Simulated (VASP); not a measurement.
Write the native input for VASP 6.6.1 that does the following.

| Quantity | Value |
| --- | --- |
| Task | single point |
| Functional | PBE |
| Dispersion | D3(BJ) |
| Potentials or basis | VASP PAW PBE potentials, release 64 (H) |
| Cutoff | 520 eV |
| k mesh | 4 × 4 × 1 |
| Occupations | gaussian, width 0.1 eV |
| Spin | no spin polarisation |
| Dipole correction | yes |
| Further INCAR settings | ALGO = Normal; EDIFF = 1e-06; NBANDS = 8 |

The structure of H2 lies in POSCAR:

```
H
1.0
    5.2355063798      0.0000000000      0.0000000000
    0.0000000000      4.8035762477      0.0000000000
    0.0000000000      0.0000000000     24.0397617810
H
2
Direct
    0.7500000000      0.8858652697      0.6720841038
    0.7500000000      0.8848462061      0.7033897256
```

These files were run (other wordings do the same):

INCAR

```
ALGO = Normal
DIPOL = 0.5 0.5 0.688
EDIFF = 1E-6
ENCUT = 520
GGA = PE
IDIPOL = 3
ISIF = 2
ISMEAR = 0
IVDW = 12
LASPH = True
LCHARG = False
LDIPOL = True
LREAL = False
LWAVE = False
NBANDS = 8
NELM = 100
PREC = Accurate
SIGMA = 0.1
```

KPOINTS

```
k-points
0
Gamma
  4 4 1
```

Potentials or basis: VASP PAW PBE potentials, release 64 (H).

Launch:

```console
$ cat potpaw_PBE.64/H/POTCAR > POTCAR
$ mpirun -np 1 vasp_std > vasp.out
```

It gave:

```
Largest force                   : 0.089 eV/Å
Gap between the frontier levels : 9.87 eV (least direct gap 9.91 eV)
Dispersion energy per atom      : -0.002 eV
```

It took 35 s on 1 thread of Intel(R) Xeon(R) 6975P-C (Granite Rapids), on a shared host, peak memory 0.58 GiB.
